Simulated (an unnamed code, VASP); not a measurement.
## One calculation of Ga, two programs

```
Ga
1.0
     1.38300   -4.02650    0.00000
     1.38300    4.02650    0.00000
    -0.11745    0.00000    3.23003
Ga
2
Direct
  0.86900 0.13100 0.25000
  0.13100 0.86900 0.75000
```

Change from the starting cell: zz strain of -3 %, crystal datasets.

Alike in both runs: task electric field gradients; functional PBEsol; k mesh 14 × 14 × 11; occupations fermi-dirac, width 0.03 eV; no spin polarisation.

|  | VASP | unnamed code |
| --- | --- | --- |
| version | VASP 6.6.1 | unnamed code |
| potentials or method | VASP PAW PBE potentials, release 64 (Ga_d), cutoff 520 eV | all-electron PAW with datasets made for the crystal, scalar-relativistic |

|  | VASP | unnamed code | unnamed code less VASP |
| --- | --- | --- | --- |
| pressure (GPa) | -0.1 | -0.1 | -0.04 |
| traceless stress, the component that is largest in VASP (GPa) | 0.60 | 0.61 | +0.013 |
| rms of the force components (eV/Å) | 0.130 | 0.130 | -0.0001 |
| size of Vzz on the site where it differs most (V/Å²) | 23.8 | 25.5 | +1.67 |

VASP's potentials were made for PBE, not for PBEsol. Atom by atom the forces differ by 0.000 eV/Å (rms over components). The unnamed code ran all-electron here, and VASP with PAW potentials.

How long it took:

|  | VASP | unnamed code |
| --- | --- | --- |
| wall time | not given | 43 s |
| run on | 1 core | 1 thread |
| processor | Intel Xeon (Emerald Rapids) | Arm Neoverse V2 |
| launch command | `mpirun -np 1 vasp_std > vasp.out` | `dft run input.yaml --threads 1 --pin off --max-ram 3072MiB --backend cpu --events-out ev --progress --plain --runs-dir out` |

Each run was timed once on a host shared with other jobs, which can slow it. A run may also have computed things that aren't shown. The unnamed code was a development build.
